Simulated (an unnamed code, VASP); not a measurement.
## SiGe2N2 in VASP and in the unnamed code

```
CELL_PARAMETERS angstrom
5.49668 0.00000 0.00000
0.00000 5.49668 0.00000
0.00000 0.00000 4.02808
ATOMIC_POSITIONS crystal
Si 0.00000 0.00000 0.00000
Si 0.50000 0.50000 0.00000
Ge 0.36130 0.86130 0.50000
Ge 0.13870 0.36130 0.50000
Ge 0.63870 0.13870 0.50000
Ge 0.86130 0.63870 0.50000
N 0.16010 0.66010 0.50000
N 0.33990 0.16010 0.50000
N 0.83990 0.33990 0.50000
N 0.66010 0.83990 0.50000
```

Alike in both runs: task relaxation of cell and atoms; functional PBE; k mesh 4 × 4 × 4; occupations gaussian, width 0.1 eV; no spin polarisation.

|  | VASP | unnamed code |
| --- | --- | --- |
| version | VASP 6.6.1 | unnamed code |
| potentials or method | VASP PAW PBE potentials, release 64 (Si, Ge_d, N), cutoff 600 eV | scalar-relativistic, plane waves, PAW |
| valence electrons in the cell | 84 | 84 |

|  | VASP | unnamed code | unnamed code less VASP |
| --- | --- | --- | --- |
| gap on the k mesh at the Fermi level, each at its own relaxed structure (eV) | none | none | - |
| relaxed volume (Å³/atom) | 14.31 | 14.39 | +0.083 |
| relaxed cell length with the largest relative difference (Å) | 3.312 | 3.321 | +0.0091 |

A gap of «none» marks a metal or a gap that the smearing closes.

The k mesh is coarse, so the values compare programs but aren't converged. Noted on VASP's run: the volume moved by over 15 %.

Time and hardware:

|  | VASP | unnamed code |
| --- | --- | --- |
| wall time | not given | 118 s |
| run on | 1 core | 1 thread |
| processor | Intel Xeon Platinum 8259CL (Skylake/Cascade Lake) | Arm Neoverse V2 |
| launch command | `mpirun -np 1 vasp_std > vasp.out` | `dft run input.yaml --threads 1 --pin off --max-ram 2560MiB --backend cpu --events-out ev --progress --plain --runs-dir out` |

Each run was timed once on a host shared with other jobs, which can slow it. The unnamed code's time covers its whole relaxation, of 12 steps. The unnamed code was a development build.
